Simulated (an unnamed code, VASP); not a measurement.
Sr in VASP and in the unnamed code

```xyz
2
Lattice="4.3100 0.0000 0.0000 -2.1550 3.7326 0.0000 0.0000 0.0000 7.0500" Properties=species:S:1:pos:R:3 pbc="T T T"
Sr   -0.2121    2.2762    1.6125
Sr    2.1550    1.2442    5.2875
```

Alike in both runs: task single point; functional PBEsol; k mesh 12 × 12 × 8; occupations gaussian, width 0.15 eV; no spin polarisation.

```csv
,VASP,unnamed code
version,VASP 6.6.1,unnamed code
potentials or method,"VASP PAW PBE potentials, release 64 (Sr_sv)","scalar-relativistic, plane waves, PAW"
plane-wave cutoff (eV),520,420
valence electrons in the cell,20,20
```

|  | VASP | unnamed code | unnamed code less VASP |
| --- | --- | --- | --- |
| gap on the k mesh at the Fermi level (eV) | none | none | - |
| pressure (GPa) | -0.8 | -0.8 | -0.01 |
| traceless stress, the component that is largest in VASP (GPa) | -0.32 | -0.32 | +0.001 |
| rms of the force components (eV/Å) | 0.123 | 0.123 | -0.0002 |

VASP's potentials were made for PBE, not for PBEsol. Atom by atom the forces differ by 0.000 eV/Å (rms over components). A gap of «none» marks a metal or a gap that the smearing closes.

Time and hardware:

|  | VASP | unnamed code |
| --- | --- | --- |
| wall time | not given | 43 s |
| run on | 1 core | 1 thread |
| processor | Intel Xeon 8259CL | Arm Neoverse V1 |
| launch command | `mpirun -np 1 vasp_std > vasp.out` | `dft run input.yaml --threads 1 --pin off --max-ram 2560MiB --backend cpu --events-out ev --progress --plain --runs-dir out` |

Each time is that of a single run on a shared host, so it is rough. A run may also have computed things that aren't shown. The unnamed code was a development build.
